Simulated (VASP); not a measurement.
Write the native input for VASP 6.6.1 that does the following.

- Task: single point
- Functional: PBE
- Potentials or basis: VASP PAW PBE potentials, release 64 (Sc_sv, Ga_d, N)
- Cutoff: 520 eV
- k mesh: 10 × 10 × 6
- Occupations: gaussian, width 0.1 eV
- Spin: no spin polarisation
- Dipole correction: no
- Further INCAR settings: ALGO = Normal; EDIFF = 1e-06; NBANDS = 39

The structure of ScGa3N2 lies in POSCAR:

```
ScGa3N2
1.0
    3.9295022105      0.0000000000      0.0000000000
    0.0000000000      3.9295022105      0.0000000000
    0.0000000000      0.0000000000      6.9254600626
Sc Ga N
1 3 2
Direct
    0.5000000000      0.5000000000      0.6148741370
    0.0000000000      0.5000000000      0.2309031952
    0.5000000000      0.0000000000      0.2309031952
    0.0000000000      0.0000000000      0.9470562501
    0.0000000000      0.5000000000      0.5048260212
    0.5000000000      0.0000000000      0.5048260212
```

The cell was generated, and may not be a known phase.

These files were run (other wordings do the same):

INCAR

```
  PREC = Accurate
  ENCUT = 520
  EDIFF = 1E-6
  ISMEAR = 0
  SIGMA = 0.1
  LREAL = F
  LASPH = T
  NELM = 100
  ALGO = Normal
  ISIF = 2
  LWAVE = F
  LCHARG = F
  GGA = PE
  NBANDS = 39
```

KPOINTS

```
Automatic mesh
0
Gamma
  10 10 6
```

Potentials or basis: VASP PAW PBE potentials, release 64 (Sc_sv, Ga_d, N).

Launch:

```console
$ cat potpaw_PBE.64/Sc_sv/POTCAR potpaw_PBE.64/Ga_d/POTCAR potpaw_PBE.64/N/POTCAR > POTCAR
$ mpirun -np 1 vasp_std > vasp.out
```

Results of the run:

```json
{
 "Pressure": "0.2 GPa",
 "Largest force": "0.087 eV/Å",
 "Band gap on the k mesh": "zero (bands 30 and 31 overlap by 1.97 eV)"
}
```

Wall time 3.6 min on 1 thread of Intel(R) Xeon(R) 6975P-C (Granite Rapids), on a shared host, peak memory 0.42 GiB.
